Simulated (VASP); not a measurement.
# CdSb2O4 (F-43m) in VASP: further runs

The runs below take CdSb2O4 through single point, relaxation of cell and atoms, with PBE.

Program: VASP 6.6.1. These are calculated values, not measurements. Logs are shortened: lines on timing, memory, paths and dates and some standing lists are left out, and cuts for length are marked.

## (1) The cell of the first run

Symmetry: F-43m, No. 216, cubic system. Conventional cell: a = 7.765 Å, b = 7.765 Å, c = 7.765 Å, α = 90.00°, β = 90.00°, γ = 90.00°. Within 2.7 Å of Cd (site symmetry -43m) lie 4 O at 2.03 Å. Sb (site symmetry -43m) has 12 O at 3.18 Å and 4 Sb at 3.36 Å and 6 Cd at 3.88 Å within 4.2 Å. Within 4.3 Å of Sb (site symmetry -43m) lie 12 O at 3.30 Å and 4 Cd at 3.36 Å and 4 Sb at 3.36 Å. O (site symmetry 3m) has 1 Cd at 2.03 Å and 3 O at 2.17 Å within 2.7 Å.

The cell was generated, and may not be a known phase.

## (2) Single point, PBE

INCAR reads:

```
SYSTEM = CdSb2O4
  ALGO = Normal
  EDIFF = 1E-6
  ENCUT = 600
  GGA = PE
  GGA_COMPAT = .False.
  ISIF = 2
  ISMEAR = 0
  LASPH = .True.
  LCHARG = .False.
  LREAL = .False.
  LWAVE = .False.
  NBANDS = 32
  NELM = 120
  PREC = Accurate
  SIGMA = 0.15
```

KPOINTS reads:

```
k-points
0
Gamma
  3 3 3
  0 0 0
```

POSCAR reads:

```
CdSb2O4
1.0
    0.0000000000      3.8825365498      3.8825365498
    3.8825365498      0.0000000000      3.8825365498
    3.8825365498      3.8825365498      0.0000000000
Cd Sb O
1 2 4
Direct
    0.0000000000      0.0000000000      0.0000000000
    0.5000000000      0.5000000000      0.5000000000
    0.2500000000      0.2500000000      0.2500000000
    0.8489546450      0.8489546450      0.8489546450
    0.8489546450      0.8489546450      0.4531360650
    0.8489546450      0.4531360650      0.8489546450
    0.4531360650      0.8489546450      0.8489546450
```

Potentials or basis: VASP PAW PBE potentials, release 64 (Cd, Sb, O).

Command:

```console
cat potpaw_PBE.64/Cd/POTCAR potpaw_PBE.64/Sb/POTCAR potpaw_PBE.64/O/POTCAR > POTCAR
mpirun -np 1 vasp_std > vasp.out
```

OUTCAR:

```text
SYSTEM = CdSb2O4
   EDIFF = 1E-6
   ENCUT = 600
   GGA = PE
   ISIF = 2
   ISMEAR = 0
   LASPH = .True.
   LREAL = .False.
   NELM = 120
   PREC = Accurate

 ion  position               nearest neighbor table
   1  0.000  0.000  0.000-   4 2.03   5 2.03   6 2.03   7 2.03   3 3.36   3 3.36   3 3.36   3 3.36

   2  0.500  0.500  0.500-   3 3.36   3 3.36   3 3.36   3 3.36
   3  0.250  0.250  0.250-   1 3.36   1 3.36   1 3.36   1 3.36   2 3.36   2 3.36   2 3.36   2 3.36

   4  0.849  0.849  0.849-   1 2.03
   5  0.849  0.849  0.453-   1 2.03
   6  0.849  0.453  0.849-   1 2.03
   7  0.453  0.849  0.849-   1 2.03

  LATTYP: Found a face centered cubic cell.
 ALAT       =     7.7650730996

  Lattice vectors:

 A1 = (   0.0000000000,   3.8825365498,   3.8825365498)
 A2 = (   3.8825365498,   0.0000000000,   3.8825365498)
 A3 = (   3.8825365498,   3.8825365498,   0.0000000000)

Analysis of symmetry for initial positions (statically):
=====================================================================
 Subroutine PRICEL returns:
 Original cell was already a primitive cell.

 Routine SETGRP: Setting up the symmetry group for a
 face centered cubic supercell.

 Subroutine GETGRP returns: Found 24 space group operations
 (whereof 24 operations were pure point group operations)
 out of a pool of 48 trial point group operations.

The static configuration has the point symmetry T_d .

Analysis of symmetry for dynamics (positions and initial velocities):
=====================================================================
 Subroutine PRICEL returns:
 Original cell was already a primitive cell.

 Routine SETGRP: Setting up the symmetry group for a
 face centered cubic supercell.

 Subroutine GETGRP returns: Found 24 space group operations
 (whereof 24 operations were pure point group operations)
 out of a pool of 48 trial point group operations.

The dynamic configuration has the point symmetry T_d .

 Subroutine INISYM returns: Found 24 space group operations
 (whereof 24 operations are pure point group operations),
 and found     1 'primitive' translations

----------------------------------------------------------------------------------------

                                     Primitive cell

  volume of cell :     117.0514

  direct lattice vectors                    reciprocal lattice vectors
     0.000000000  3.882536550  3.882536550    -0.128781788  0.128781788  0.128781788
     3.882536550  0.000000000  3.882536550     0.128781788 -0.128781788  0.128781788
     3.882536550  3.882536550  0.000000000     0.128781788  0.128781788 -0.128781788

  length of vectors
     5.490735845  5.490735845  5.490735845     0.223056600  0.223056600  0.223056600

  position of ions in fractional coordinates (direct lattice)
     0.000000000  0.000000000  0.000000000
     0.500000000  0.500000000  0.500000000
     0.250000000  0.250000000  0.250000000
     0.848954645  0.848954645  0.848954645
     0.848954645  0.848954645  0.453136065
     0.848954645  0.453136065  0.848954645
     0.453136065  0.848954645  0.848954645

  ion indices of the primitive-cell ions
   primitive index   ion index
                 1           1
                 2           2
                 3           3
                 4           4
                 5           5
                 6           6
                 7           7

----------------------------------------------------------------------------------------

 KPOINTS: k-points

Automatic generation of k-mesh.
 Grid dimensions read from file:
 generate k-points for:    3    3    3

 Generating k-lattice:

  Cartesian coordinates                     Fractional coordinates (reciprocal lattice)
    -0.042927263  0.042927263  0.042927263     0.333333333  0.000000000  0.000000000
     0.042927263 -0.042927263  0.042927263     0.000000000  0.333333333  0.000000000
     0.042927263  0.042927263 -0.042927263     0.000000000  0.000000000  0.333333333

  Length of vectors
     0.074352200  0.074352200  0.074352200

  Shift w.r.t. Gamma in fractional coordinates (k-lattice)
     0.000000000  0.000000000  0.000000000

 Subroutine IBZKPT returns following result:
 ===========================================

 Found      4 irreducible k-points:

 Following reciprocal coordinates:
            Coordinates               Weight
  0.000000  0.000000  0.000000      1.000000
  0.333333  0.000000  0.000000      8.000000
  0.333333  0.333333  0.000000      6.000000
 -0.333333  0.333333  0.000000     12.000000
   k-points           NKPTS =      4   k-points in BZ     NKDIM =      4   number of bands    NBANDS=     32
   number of dos      NEDOS =    301   number of ions     NIONS =      7
   total plane-waves  NPLWV = 110592
   dimension x,y,z NGX =    48 NGY =   48 NGZ =   48
   dimension x,y,z NGXF=    96 NGYF=   96 NGZF=   96
   ions per type =               1   2   4
   NGX,Y,Z   is equivalent  to a cutoff of  14.53, 14.53, 14.53 a.u.
   NGXF,Y,Z  is equivalent  to a cutoff of  29.07, 29.07, 29.07 a.u.
 SYSTEM =  CdSb2O4
   PREC   = accura    normal or accurate (medium, high low for compatibility)
   ISTART =      0    job   : 0-new  1-cont  2-samecut
   ICHARG =      2    charge: 1-file 2-atom 10-const
   ISPIN  =      1    spin polarized calculation?
   LNONCOLLINEAR =      F non collinear calculations
   LSORBIT =      F    spin-orbit coupling
   LASPH  =      T    aspherical Exc in radial PAW
   ENCUT  =  600.0 eV  44.10 Ry    6.64 a.u.  10.97 10.97 10.97*2*pi/ulx,y,z
   NELM   =    120;   NELMIN=  2; NELMDL= -5     # of ELM steps
   EDIFF  = 0.1E-05   stopping-criterion for ELM
   LREAL  =      F    real-space projection
   EDIFFG = 0.1E-04   stopping-criterion for IOM
   NSW    =      0    number of steps for IOM
   IBRION =     -1    ionic relax: 0-MD 1-quasi-New 2-CG
   NFREE  =      0    steps in history (QN), initial steepest desc. (CG)
   ISIF   =      2    stress and relaxation
   ISYM   =      2    0-nonsym 1-usesym 2-fastsym
   POTIM  = 0.5000    time-step for ionic-motion
   TEBEG  =    0.0;   TEEND  =   0.0 temperature during run
   PSTRESS=    0.0 pullay stress
   NELECT =      46.0000    total number of electrons
   NUPDOWN=      -1.0000    fix difference up-down
   EMIN   =  10.00;   EMAX   =-10.00  energy-range for DOS
   EFERMI =   0.00;   METHOD = LEGACY
   ISMEAR =     0;   SIGMA  =   0.15  broadening in eV -4-tet -1-fermi 0-gaus
   EFERMI_NEDOS =   21; number of points for ismear=-14 and -15
   IALGO  =     38    algorithm
   IMIX   =      4    mixing-type and parameters
     AMIX     =   0.40;   BMIX     =  1.00
     AMIX_MAG =   1.60;   BMIX_MAG =  1.00
  volume/ion in A,a.u.               =      16.72       112.84
  Fermi-wavevector in a.u.,A,eV,Ry     =   1.199136  2.266039 19.564197  1.437928
  Thomas-Fermi vector in A             =   2.335007
   LORBIT       =      0    0 simple, 1 ext, 2 COOP (PROOUT), +10 PAW based schemes
   GGA     = PE    functional components
   LHFCALC =     F    Hartree Fock is set to
   AEXX    =    0.0000 exact exchange contribution
   IVDW    =     0    specifies the selected vdW correction
   LEPSILON=     F    determine dielectric tensor
   LRPA    =     F    only Hartree local field effects (RPA)
 non-spin polarized calculation
 Gauss-broadening in eV      SIGMA  =   0.15
  energy-cutoff  :      600.00
  volume of cell :      117.05
 maximum number of plane-waves:      3944
 NGX is ok and might be reduce to    48

 number of electron      45.9999995 magnetization

 Free energy of the ion-electron system (eV)
  ---------------------------------------------------
  ext. energy  EPLUGINS =         0.00000000
  ---------------------------------------------------
  free energy    TOTEN  =       -22.88886763 eV

  energy without entropy =      -22.76179381  energy(sigma->0) =      -22.82533072

 E-fermi :   3.9736     XC(G=0): -10.3149

 val. band max:        3.9087147896   @ k =   0.3333   0.3333   0.0000
 cond. band min:       3.9847594769   @ k =  -0.3333   0.3333   0.0000
 fundamental gap:      0.0760446873
 Fermi energy:         3.9736072974

 k-point     1 :       0.0000    0.0000    0.0000
  band No.  band energies     occupation
      1     -14.4351      2.00000
      2     -12.6047      2.00000
      3     -12.6047      2.00000
      4     -12.6047      2.00000
      5      -5.7850      2.00000
      6      -3.8093      2.00000
      7      -3.8093      2.00000
      8      -3.6688      2.00000
      9      -3.6688      2.00000
     10      -3.6688      2.00000
     11      -2.9109      2.00000
     12      -1.7436      2.00000
     13      -0.1713      2.00000
     14      -0.1713      2.00000
     15      -0.1713      2.00000
     16       1.7093      2.00000
     17       1.7093      2.00000
     18       2.7002      2.00000
     19       2.7002      2.00000
     20       2.7002      2.00000
     21       3.6599      1.99690
     22       3.6599      1.99690
     23       3.6599      1.99690
     24       4.3040      0.00184
     25       4.3040      0.00184
     26       4.3040      0.00184
     27       6.4150      0.00000
     28       6.4150      0.00000
     29       6.4150      0.00000
     30       9.4437      0.00000
     31      12.5270      0.00000
     32      12.5279      0.00000

 k-point     2 :       0.3333    0.0000    0.0000
  band No.  band energies     occupation
      1     -14.3376      2.00000
      2     -12.7176      2.00000
      3     -12.6057      2.00000
      4     -12.6057      2.00000
      5      -5.6370      2.00000
      6      -4.1073      2.00000
      7      -3.8270      2.00000
      8      -3.8270      2.00000
      9      -3.7139      2.00000
     10      -3.7139      2.00000
     11      -3.4885      2.00000
     12      -1.2720      2.00000
     13       0.0957      2.00000
     14       0.0957      2.00000
     15       0.8851      2.00000
     16       1.2817      2.00000
     17       1.2817      2.00000
     18       2.6787      2.00000
     19       2.9622      2.00000
     20       2.9622      2.00000
     21       3.6692      1.99589
     22       3.7427      1.97053
     23       3.7427      1.97053
     24       3.8804      1.62063
     25       4.2545      0.00808
     26       4.2545      0.00808
     27       6.0536      0.00000
     28       6.5873      0.00000
     29       6.5873      0.00000
     30      10.2947      0.00000
     31      11.6674      0.00000
     32      11.6674      0.00000

 k-point     3 :       0.3333    0.3333    0.0000
  band No.  band energies     occupation
      1     -14.3053      2.00000
      2     -12.7423      2.00000
      3     -12.6112      2.00000
      4     -12.6112      2.00000
      5      -5.4795      2.00000
      6      -4.4313      2.00000
      7      -3.9731      2.00000
      8      -3.7900      2.00000
      9      -3.7900      2.00000
     10      -3.7679      2.00000
     11      -3.4745      2.00000
     12      -0.6571      2.00000
     13       0.1754      2.00000
     14       0.1754      2.00000
     15       0.4589      2.00000
     16       1.4822      2.00000
     17       1.6815      2.00000
     18       2.3697      2.00000
     19       2.3697      2.00000
     20       2.9829      2.00000
     21       3.5982      1.99960
     22       3.9087      1.45934
     23       3.9087      1.45934
     24       4.2097      0.02602
     25       4.2097      0.02602
     26       4.9163      0.00000
     27       5.0396      0.00000
     28       6.6934      0.00000
     29       6.6934      0.00000
     30      10.0933      0.00000
     31      11.7391      0.00000
     32      12.8346      0.00000

 k-point     4 :      -0.3333    0.3333    0.0000
  band No.  band energies     occupation
      1     -14.2690      2.00000
      2     -12.7767      2.00000
      3     -12.6200      2.00000
      4     -12.6089      2.00000
      5      -5.3748      2.00000
      6      -4.6453      2.00000
      7      -4.2191      2.00000
      8      -3.8623      2.00000
      9      -3.7174      2.00000
     10      -3.6253      2.00000
     11      -3.4557      2.00000
     12      -0.5988      2.00000
     13       0.3777      2.00000
     14       0.5578      2.00000
     15       0.9080      2.00000
     16       1.2229      2.00000
     17       1.4937      2.00000
     18       1.8217      2.00000
     19       2.6401      2.00000
     20       2.7007      2.00000
     21       3.4028      2.00000
     22       3.4057      2.00000
     23       3.9848      0.91626
     24       4.0371      0.54974
     25       4.5560      0.00000
     26       5.0482      0.00000
     27       5.7802      0.00000
     28       6.6757      0.00000
     29       6.8651      0.00000
     30      10.1135      0.00000
     31      11.7525      0.00000
     32      12.4826      0.00000

------------------------ aborting loop because EDIFF is reached ----------------------------------------

  FORCE on cell =-STRESS in cart. coord.  units (eV):
  Direction    XX          YY          ZZ          XY          YZ          ZX
  --------------------------------------------------------------------------------------
  -------------------------------------------------------------------------------------
  Total        0.1006272      0.1006272      0.1006272      0.0000000     -0.0000000      0.0000000
  in kB        1.3773658      1.3773658      1.3773658      0.0000000     -0.0000000      0.0000000
  external PRESSURE =       1.3773658 kB  Pullay stress =       0.0000000 kB

 VOLUME and BASIS-vectors are now :
 -----------------------------------------------------------------------------
  energy-cutoff  :      600.00
  volume of cell :      117.05
      direct lattice vectors                 reciprocal lattice vectors
     0.000000000  3.882536550  3.882536550    -0.128781788  0.128781788  0.128781788
     3.882536550  0.000000000  3.882536550     0.128781788 -0.128781788  0.128781788
     3.882536550  3.882536550  0.000000000     0.128781788  0.128781788 -0.128781788

 POSITION                                       TOTAL-FORCE (eV/Angst)
 -----------------------------------------------------------------------------------
      0.00000      0.00000      0.00000        -0.000000     -0.000000     -0.000000
      3.88254      3.88254      3.88254        -0.000000     -0.000000     -0.000000
      1.94127      1.94127      1.94127        -0.000000     -0.000000     -0.000000
      6.59219      6.59219      6.59219        -0.139185     -0.139185     -0.139185
      5.05541      5.05541      6.59219         0.139185      0.139185     -0.139185
      5.05541      6.59219      5.05541         0.139185     -0.139185      0.139185
      6.59219      5.05541      5.05541        -0.139185      0.139185      0.139185
 -----------------------------------------------------------------------------------
    total drift:                                0.000000      0.000000      0.000000

  FREE ENERGIE OF THE ION-ELECTRON SYSTEM (eV)
  ---------------------------------------------------
  free  energy   TOTEN  =       -22.8888676336 eV

  energy  without entropy=      -22.7617938108  energy(sigma->0) =      -22.82533072
```

Run time: 39 s. Hardware: 1 thread of Intel Xeon (Emerald Rapids), shared host; peak memory 0.32 GiB.

What came out:

- Free energy: -22.8889 eV
- Pressure: 0.1 GPa
- Largest force: 0.241 eV/Å
- Band gap on the k mesh: zero (bands 23 and 24 overlap by 0.10 eV)

Forces in eV/Å, atoms in the order of the input:
```
Cd   0.000  0.000  0.000
Sb   0.000  0.000  0.000
Sb   0.000  0.000  0.000
O   -0.139 -0.139 -0.139
O    0.139  0.139 -0.139
O    0.139 -0.139  0.139
O   -0.139  0.139  0.139
```

Caveat: the k points lie up to 0.47 Å⁻¹ apart; semilocal functionals underestimate gaps, and a narrow one can read as zero; spin-orbit coupling is left out, which moves the levels of the heavy elements.

[end of part 1 of 2]

The gap in the log of VASP goes by the Fermi energy; the results here count the filled bands.